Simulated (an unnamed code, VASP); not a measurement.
P in VASP and in the unnamed code

```
CELL_PARAMETERS angstrom
-1.62385 2.41456 1.93330
1.62385 -2.41456 1.93330
1.62385 2.41456 -1.93330
ATOMIC_POSITIONS crystal
P 0.80331 0.05331 0.75000
P 0.19669 0.94669 0.25000
```

Change from the starting cell: strain -0.040 along x and y, +0.040 along z, atoms carried along.

Alike in both runs: task single point; functional r2SCAN; k mesh 18 × 18 × 18; occupations gaussian, width 0.15 eV; no spin polarisation.

|  | VASP | unnamed code |
| --- | --- | --- |
| version | VASP 6.6.1 | unnamed code |
| potentials or method | VASP PAW PBE potentials, release 64 (P) | scalar-relativistic, plane waves, PAW |
| plane-wave cutoff (eV) | 520 | 500 |
| valence electrons in the cell | 10 | 10 |

|  | VASP | unnamed code | unnamed code less VASP |
| --- | --- | --- | --- |
| gap on the k mesh at the Fermi level (eV) | none | none | - |
| pressure (GPa) | 6.7 | 7.3 | +0.66 |
| traceless stress, the component that is largest in VASP (GPa) | -8.19 | -8.04 | +0.155 |
| rms of the force components (eV/Å) | 0.004 | 0.058 | +0.0536 |

VASP's potentials were made for PBE, not for r2SCAN. Atom by atom the forces differ by 0.063 eV/Å (rms over components). A gap of «none» marks a metal or a gap that the smearing closes. The functional is the same, so the differences come from potentials, cutoffs and numerics.

How long it took:

- unnamed code: 57 s of wall time on 1 thread of an AMD EPYC (Zen 3), started by `dft run input.yaml --threads 1 --pin off --max-ram 2560MiB --backend cpu --events-out ev --progress --plain --runs-dir out`.

Each time is that of a single run on a host shared with other jobs, which can slow it. A time includes anything else that the run computed. The unnamed code was a development build. These times show the scale of the cost.
